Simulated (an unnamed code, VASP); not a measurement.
**GdN: VASP beside the unnamed code**

Contents of INCAR:

```
PREC     = Accurate       # precision mode
ENCUT    = 520            # plane-wave cutoff, eV
EDIFF    = 1E-6           # SCF threshold, eV
ISMEAR   = 0              # smearing method
SIGMA    = 0.05           # smearing width, eV
LREAL    = F              # projectors in reciprocal space
LASPH    = T              # aspherical terms in the spheres
NELM     = 150            # most SCF steps
ALGO     = Normal         # electronic algorithm
ISIF     = 2              # what is computed and relaxed
LWAVE    = F              # write WAVECAR
LCHARG   = F              # write CHGCAR
ISPIN    = 2              # spin polarisation
MAGMOM   = 7.64 7.64 0 0  # initial moments
LORBIT   = 11             # projections on sites
LMAXMIX  = 6              # l up to which the mixer works
LDAU     = T              # DFT+U
LDAUTYPE = 2            
LDAUL    = 3 -1           # shell
LDAUU    = 3 0            # U, eV
LDAUJ    = 0 0          
LDAUPRINT= 1            
GGA      = PE             # functional
NBANDS   = 35             # bands
```

KPOINTS

```
Automatic mesh
0
Gamma
  10 10 6
```

Contents of POSCAR:

```
GdN
1.0
    3.4759759491      0.0000000000      0.0000000000
   -1.7379879745      3.0102834748      0.0000000000
    0.0000000000      0.0000000000      6.1148182391
Gd N
2 2
Direct
    0.0000000000      0.0000000000      0.0000000000
    0.0000000000      0.0000000000      0.5000000000
    0.3333333333      0.6666666667      0.2500000000
    0.6666666667      0.3333333333      0.7500000000
```

Input for the unnamed code:

```yaml
crystal:
  lattice:
    - [3.4759759491, 0.0, 0.0]
    - [-1.7379879745, 3.0102834748, 0.0]
    - [0.0, 0.0, 6.1148182391]
  atoms:
    - { symbol: Gd, position: [0.0, 0.0, 0.0], spin: 7.64 }
    - { symbol: Gd, position: [0.0, 0.0, 0.5], spin: 7.64 }
    - { symbol: "N", position: [0.3333333333, 0.6666666667, 0.25] }
    - { symbol: "N", position: [0.6666666667, 0.3333333333, 0.75] }
basis:
  ecutwfc: 420
  ecutrho_ratio: 4
kpoints:
  mp_grid: { grid: [10, 10, 6] }
hamiltonian:
  xc: pbe
  hubbard: { sites: [{ species: Gd, l: f, u_eff: 3.0 }] }
scf:
  occupations: { method: gaussian, width: 0.05 }
  lower_state_search: "off"
output:
  forces: true
  stress: true
  eigenvalues: true
  populations: true
  hubbard: { sites: [{ species: Gd, l: f }] }
  dos: { projected: true, de: 0.02 }
magnetization:
  spin_polarized: true
checkpoint:
  read: start.run
  write: ck
  compress: false
  write_wavefunctions: false
  write_every: 100000
```

Alike in both runs: task single point; functional PBE; k mesh 10 × 10 × 6; occupations gaussian, width 0.05 eV; collinear spin; Hubbard terms Gd f U = 3.0 eV.

```csv
,VASP,unnamed code
version,VASP 6.6.1,unnamed code
potentials or method,"VASP PAW PBE potentials, release 64 (Gd, N)","scalar-relativistic, plane waves, PAW"
plane-wave cutoff (eV),520,420
valence electrons in the cell,46,46
```

```csv
,VASP,unnamed code,unnamed code less VASP
gap on the k mesh at the Fermi level (eV),none,none,-
pressure (GPa),-0.7,-0.8,-0.08
"traceless stress, the component that is largest in VASP (GPa)",-0.28,-0.24,+0.038
net moment per atom (μB),3.50,3.50,0.000
size of the moment on the site where the two differ most (μB),6.85,6.92,+0.070
```

Site moments also hang on the region over which each program counts them. The programs project onto different local orbitals, so the same U acts differently, and such runs can settle in different states. A gap of «none» marks a metal or a gap that the smearing closes. The unnamed code's warnings: filled band counts differ across k points.

Neither program's run includes spin-orbit coupling.

Run times:

- unnamed code: 8.7 s of wall time on 2 threads of an Arm Neoverse V2, started by `dft run input.yaml --threads 2 --pin off --max-ram 2662MiB --backend cpu --events-out ev --progress --plain --runs-dir out`.

Each run was timed once on a shared host, so it is rough. A run may also have computed things that aren't shown. The unnamed code was a development build.
